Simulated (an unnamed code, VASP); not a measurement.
**Mg2C in VASP and in the unnamed code**

```
Mg C
1.0
     0.00000    2.29870    5.45395
     1.82180    0.00000    5.45395
     1.82180    2.29870    0.00000
Mg C
2 1
Direct
  0.12162 0.12162 0.87838
  0.87838 0.87838 0.12162
  0.50000 0.50000 0.50000
```

Alike in both runs: functional PBE; k mesh 6 × 6 × 6; occupations gaussian, width 0.1 eV; no spin polarisation.

The unnamed code relaxed the structure, and its values are those at the end. VASP's run is a single point on that final structure, the one shown.

|  | VASP | unnamed code |
| --- | --- | --- |
| version | VASP 6.6.1 | unnamed code |
| potentials or method | VASP PAW PBE potentials, release 64 (Mg, C) | scalar-relativistic, plane waves, PAW |
| plane-wave cutoff (eV) | 520 | 420 |
| valence electrons in the cell | 8 | 24 |

|  | VASP | unnamed code | unnamed code less VASP |
| --- | --- | --- | --- |
| gap on the k mesh at the Fermi level (eV) | none | none | - |
| pressure (GPa) | 0.0 | 0.2 | +0.19 |

A gap of «none» marks a metal or a gap that the smearing closes. VASP's potentials hold 8 valence electrons a cell and the unnamed code's 24, so a difference there can come from the potentials and not from the codes.

The k mesh is coarse, so the values compare programs but aren't converged.

Time and hardware:

|  | VASP | unnamed code |
| --- | --- | --- |
| wall time | not given | 13 s |
| run on | 1 core | 1 thread |
| processor | Intel Xeon Platinum 8259CL (Skylake/Cascade Lake) | Arm Neoverse V1 |
| launch command | `mpirun -np 1 vasp_std > vasp.out` | `dft run input.yaml --threads 1 --pin off --max-ram 2560MiB --backend cpu --events-out ev --progress --plain --runs-dir out` |

Each run was timed once on a host shared with other jobs, which can slow it. The unnamed code's time covers its whole relaxation, of 6 steps. The unnamed code was a development build. These times show the scale of the cost.
